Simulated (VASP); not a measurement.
# Ir (Fm-3m) in VASP: a series of runs, part 2 of 2

VASP 6.6.1. The steps go on from the part before.

### 3 Single point, PBE (14.56 Å³/atom)

This run uses another cell than the first one, of 14.56 Å³/atom.

File INCAR:

```
PREC = Accurate
ENCUT = 500
EDIFF = 1E-6
ISMEAR = 0
SIGMA = 0.05
LREAL = False
LASPH = True
NELM = 120
ALGO = Normal
ISIF = 2
LWAVE = False
LCHARG = True
GGA = PE
LELF = True
LVHAR = True
NBANDS = 10
GGA_COMPAT = False
```

File KPOINTS:

```
regular mesh
0
Gamma
  8 8 8
```

File POSCAR:

```
Ir
1.0
    0.0000000000      1.9380815600      1.9380815600
    1.9380815600      0.0000000000      1.9380815600
    1.9380815600      1.9380815600      0.0000000000
Ir
1
Direct
    0.0000000000      0.0000000000      0.0000000000
```

Potentials or basis: VASP PAW PBE potentials, release 64 (Ir).

Run with:

```
> cat potpaw_PBE.64/Ir/POTCAR > POTCAR
> mpirun -np 1 vasp_std > vasp.out
```

OUTCAR:

```text
PREC = Accurate
   ENCUT = 500
   EDIFF = 1E-6
   ISMEAR = 0
   LREAL = False
   LASPH = True
   NELM = 120
   ISIF = 2
   GGA = PE

 ion  position               nearest neighbor table
   1  0.000  0.000  0.000-

  LATTYP: Found a face centered cubic cell.
 ALAT       =     3.8761631200

  Lattice vectors:

 A1 = (   0.0000000000,   1.9380815600,   1.9380815600)
 A2 = (   1.9380815600,   0.0000000000,   1.9380815600)
 A3 = (   1.9380815600,   1.9380815600,   0.0000000000)

Analysis of symmetry for initial positions (statically):
=====================================================================
 Subroutine PRICEL returns:
 Original cell was already a primitive cell.

 Routine SETGRP: Setting up the symmetry group for a
 face centered cubic supercell.

 Subroutine GETGRP returns: Found 48 space group operations
 (whereof 48 operations were pure point group operations)
 out of a pool of 48 trial point group operations.

The static configuration has the point symmetry O_h .

Analysis of symmetry for dynamics (positions and initial velocities):
=====================================================================
 Subroutine PRICEL returns:
 Original cell was already a primitive cell.

 Routine SETGRP: Setting up the symmetry group for a
 face centered cubic supercell.

 Subroutine GETGRP returns: Found 48 space group operations
 (whereof 48 operations were pure point group operations)
 out of a pool of 48 trial point group operations.

The dynamic configuration has the point symmetry O_h .

 Subroutine INISYM returns: Found 48 space group operations
 (whereof 48 operations are pure point group operations),
 and found     1 'primitive' translations

----------------------------------------------------------------------------------------

                                     Primitive cell

[... 104 lines left out ...]
   EFERMI_NEDOS =   21; number of points for ismear=-14 and -15
   IALGO  =     38    algorithm
   IMIX   =      4    mixing-type and parameters
     AMIX     =   0.40;   BMIX     =  1.00
     AMIX_MAG =   1.60;   BMIX_MAG =  1.00
  volume/ion in A,a.u.               =      14.56        98.25
  Fermi-wavevector in a.u.,A,eV,Ry     =   1.394570  2.635355 26.460953  1.944825
  Thomas-Fermi vector in A             =   2.518106
   LORBIT       =      0    0 simple, 1 ext, 2 COOP (PROOUT), +10 PAW based schemes
   GGA     = PE    functional components
   LHFCALC =     F    Hartree Fock is set to
   AEXX    =    0.0000 exact exchange contribution
   IVDW    =     0    specifies the selected vdW correction
   LEPSILON=     F    determine dielectric tensor
   LRPA    =     F    only Hartree local field effects (RPA)
 non-spin polarized calculation
 Gauss-broadening in eV      SIGMA  =   0.05
  energy-cutoff  :      500.00
  volume of cell :       14.56
 maximum number of plane-waves:       380
   NGX =  9   NGY =  9   NGZ =  9

 number of electron       9.0000000 magnetization

 Free energy of the ion-electron system (eV)
  ---------------------------------------------------
  ext. energy  EPLUGINS =         0.00000000
  ---------------------------------------------------
  free energy    TOTEN  =        -8.77870698 eV

  energy without entropy =       -8.77665096  energy(sigma->0) =       -8.77767897

 E-fermi :   9.9693     XC(G=0): -13.8161

 val. band max:        9.9229170916   @ k =  -0.3750   0.1250   0.0000
 cond. band min:       9.9863868050   @ k =  -0.3750   0.2500   0.0000
 fundamental gap:      0.0634697134
 Fermi energy:         9.9692854605

 k-point     1 :       0.0000    0.0000    0.0000
  band No.  band energies     occupation
      1      -0.8982      2.00000
      2       6.1966      2.00000
      3       6.1966      2.00000
      4       6.1966      2.00000
      5       8.7771      2.00000
      6       8.7771      2.00000
      7      24.2761      0.00000
      8      29.7160      0.00000
      9      29.7160      0.00000
     10      29.7160      0.00000
[... 287 lines left out ...]
 k-point    24 :      -0.3750    0.2500    0.1250
  band No.  band energies     occupation
      1       3.5419      2.00000
      2       4.9191      2.00000
      3       6.4521      2.00000
      4       7.4569      2.00000
      5      10.4658      0.00000
      6      14.9525      0.00000
      7      16.3535      0.00000
      8      25.4698      0.00000
      9      25.4708      0.00000
     10      29.4969      0.00000

 [... further k-points ...]
[... 5 lines left out ...]
  --------------------------------------------------------------------------------------
  -------------------------------------------------------------------------------------
  Total        0.0239711      0.0239711      0.0239711      0.0000000     -0.0000000     -0.0000000
  in kB        2.6378631      2.6378631      2.6378631      0.0000000     -0.0000000     -0.0000000
  external PRESSURE =       2.6378631 kB  Pullay stress =       0.0000000 kB

 VOLUME and BASIS-vectors are now :
 -----------------------------------------------------------------------------
  energy-cutoff  :      500.00
  volume of cell :       14.56
      direct lattice vectors                 reciprocal lattice vectors
     0.000000000  1.938081560  1.938081560    -0.257987079  0.257987079  0.257987079
     1.938081560  0.000000000  1.938081560     0.257987079 -0.257987079  0.257987079
     1.938081560  1.938081560  0.000000000     0.257987079  0.257987079 -0.257987079

 POSITION                                       TOTAL-FORCE (eV/Angst)
 -----------------------------------------------------------------------------------
      0.00000      0.00000      0.00000         0.000000      0.000000     -0.000000
 -----------------------------------------------------------------------------------
    total drift:                                0.000000      0.000000     -0.000000

  FREE ENERGIE OF THE ION-ELECTRON SYSTEM (eV)
  ---------------------------------------------------
  free  energy   TOTEN  =        -8.7787069781 eV

  energy  without entropy=       -8.7766509624  energy(sigma->0) =       -8.77767897
```

OSZICAR:

```text
N       E                     dE             d eps       ncg     rms          rms(c)
DAV:   1     0.450962460751E+02    0.45096E+02   -0.42679E+03   596   0.800E+02
DAV:   2    -0.843206494588E+01   -0.53528E+02   -0.50892E+02   596   0.191E+02
DAV:   3    -0.933581158307E+01   -0.90375E+00   -0.89365E+00   678   0.296E+01
DAV:   4    -0.934461028299E+01   -0.87987E-02   -0.87969E-02   642   0.282E+00
DAV:   5    -0.934479842622E+01   -0.18814E-03   -0.18814E-03   652   0.404E-01    0.143E+01
DAV:   6    -0.886512126764E+01    0.47968E+00   -0.86558E-01   644   0.113E+01    0.581E+00
DAV:   7    -0.878449770458E+01    0.80624E-01   -0.25347E-01   674   0.564E+00    0.156E+00
DAV:   8    -0.878037899474E+01    0.41187E-02   -0.24419E-03   632   0.562E-01    0.810E-01
DAV:   9    -0.877869936817E+01    0.16796E-02   -0.13228E-03   660   0.500E-01    0.158E-02
DAV:  10    -0.877870711463E+01   -0.77465E-05   -0.69543E-06   744   0.234E-02    0.190E-02
DAV:  11    -0.877870697810E+01    0.13653E-06   -0.46471E-07   370   0.891E-03
   1 F= -.87787070E+01 E0= -.87776790E+01  d E =-.205602E-02
```

stdout:

```text
POSCAR found type information on POSCAR Ir
 POSCAR found :  1 types and       1 ions
 scaLAPACK will be used
 LDA part: xc-table for (Slater+PW92), standard interpolation
 POSCAR, INCAR and KPOINTS ok, starting setup
 FFT: planning ... GRIDC
 FFT: planning ... GRID_SOFT
 FFT: planning ... GRID
 WAVECAR not read
 entering main loop
```

It took 3.1 s on 1 thread of Intel Xeon 8481C, shared host; peak memory 0.13 GiB.

What came out:

| Quantity | Value |
| --- | --- |
| Free energy | -8.7787 eV |
| Pressure | 0.3 GPa |
| Band gap on the k mesh | zero (an odd number of electrons rules out a gap without spin polarisation) |

Caveat: spin-orbit coupling is left out, which moves the levels of the heavy elements.

### 4 Single point, r2SCAN (13.69 Å³/atom)

This run uses another cell than the first one, of 13.69 Å³/atom.

File POSCAR:

```
Ir
1.0
    0.0000000000      1.8988107789      1.8988107789
    1.8988107789      0.0000000000      1.8988107789
    1.8988107789      1.8988107789      0.0000000000
Ir
1
Direct
    0.0000000000      0.0000000000      0.0000000000
```

File INCAR.step1:

```
ALGO = Normal
EDIFF = 1E-5
ENCUT = 550
GGA = PE
GGA_COMPAT = False
ISMEAR = 0
LASPH = True
LCHARG = False
LREAL = False
LWAVE = True
NBANDS = 10
NELM = 120
PREC = Accurate
SIGMA = 0.05
```

File INCAR.step2:

```
ALGO = Normal
EDIFF = 1E-6
ENCUT = 550
GGA_COMPAT = False
ISIF = 2
ISMEAR = 0
ISTART = 1
LASPH = True
LCHARG = False
LMIXTAU = True
LREAL = False
LWAVE = False
METAGGA = R2SCAN
NBANDS = 10
NELM = 120
PREC = Accurate
SIGMA = 0.05
```

File KPOINTS:

```
k-points
0
Gamma
  20 20 20
```

Run with:

```
> cat potpaw_PBE.64/Ir/POTCAR > POTCAR
> cp INCAR.step1 INCAR
> mpirun -np 1 vasp_std > vasp.out
> cp INCAR.step2 INCAR
> mpirun -np 1 vasp_std > vasp.out
```

Wall time 68 s (1 thread of Intel Xeon 8481C, shared host); peak memory 0.18 GiB.

It converged, with:

* Free energy: -52.3391 eV
* Pressure: 18.1 GPa
* Band gap on the k mesh: zero (an odd number of electrons rules out a gap without spin polarisation)

Levels at points of the mesh, in eV from the Fermi level:
```
           k point  band 1  band 2  band 3  band 4  band 5  band 6  band 7  band 8
(0.00, 0.00, 0.00)  -11.83   -4.14   -4.14   -4.14   -1.28   -1.28   15.10   21.17
(0.50, 0.00, 0.00)   -8.71   -4.31   -4.31   -0.72    1.06    1.06    8.09   14.73
(0.50, 0.50, 0.00)   -8.55   -7.94    0.97    1.73    1.73    1.86   11.62   12.57
```

Caveat: the cell stands under pressure; the PAW data sets were made with another functional, which shifts forces and pressure a little; spin-orbit coupling is left out, which moves the levels of the heavy elements.

### 5 Single point, PBE

This run uses another cell than the first one, of 14.06 Å³/atom.

File INCAR:

```
ALGO = Normal ; EDIFF = 1E-6
ENCUT = 500 ; GGA = PE
GGA_COMPAT = False ; ISIF = 2
ISMEAR = 0 ; LASPH = True
LCHARG = False ; LREAL = False
LWAVE = False ; NBANDS = 10
NELM = 120 ; PREC = Accurate
SIGMA = 0.05
```

File KPOINTS:

```
k-points
0
Gamma
  8 8 8
```

File POSCAR:

```
Ir
1.0
    0.0000000000      1.9156000000      1.9156000000
    1.9156000000      0.0000000000      1.9156000000
    1.9156000000      1.9156000000      0.0000000000
Ir
1
Direct
    0.0000000000      0.0000000000      0.0000000000
```

Run with:

```
> cat potpaw_PBE.64/Ir/POTCAR > POTCAR
> mpirun -np 1 vasp_std > vasp.out
```

Run time: 3 s. Hardware: 1 thread of Intel Xeon 8481C, shared host; peak memory 0.12 GiB.

Results (log left out):

```
Free energy            : -8.7574 eV
Pressure               : 13.6 GPa
Band gap on the k mesh : zero (an odd number of electrons rules out a gap without spin polarisation)
```

Levels at points of the mesh, in eV from the Fermi level:
| k point | band 1 | band 2 | band 3 | band 4 | band 5 | band 6 | band 7 | band 8 |
| --- | --- | --- | --- | --- | --- | --- | --- | --- |
| (0.00, 0.00, 0.00) | -11.25 | -3.98 | -3.98 | -3.98 | -1.25 | -1.25 | 14.23 | 19.88 |
| (0.50, 0.00, 0.00) | -8.23 | -4.08 | -4.08 | -0.84 | 0.86 | 0.86 | 7.27 | 13.79 |
| (0.50, 0.50, 0.00) | -8.04 | -7.47 | 0.83 | 1.44 | 1.44 | 1.63 | 10.55 | 11.68 |

Caveat: the cell stands under pressure; spin-orbit coupling is left out, which moves the levels of the heavy elements.

### 6 The runs side by side

| level | cell | k mesh | cutoff (eV) | gap on the mesh (eV) | pressure (GPa) |
| --- | --- | --- | --- | --- | --- |
| PBE | a = 2.785 Å, angles 60.0°, 1 atom | 8 × 8 × 8 | 500 | none | -14.5 |
| PBE | a = 2.741 Å, angles 60.0°, 1 atom | 8 × 8 × 8 | 500 | none | 0.3 |
| r2SCAN | a = 2.685 Å, angles 60.0°, 1 atom | 20 × 20 × 20 | 550 | none | 18.1 |
| PBE | a = 2.709 Å, angles 60.0°, 1 atom | 8 × 8 × 8 | 500 | none | 13.6 |

Alike in all rows: task single point; potentials or basis VASP PAW PBE potentials, release 64 (Ir); no spin polarisation; smearing gaussian 0.05 eV.

Caveats: spin-orbit coupling is left out, which moves the levels of the heavy elements; the cell stands under pressure (at least some runs); the cell stands under tension (at least some runs); the PAW data sets were made with another functional, which shifts forces and pressure a little (at least some runs).

Absolute energies hang on the potentials; compare differences alone.

The gap in the log of VASP goes by the Fermi energy; the results here count the filled bands.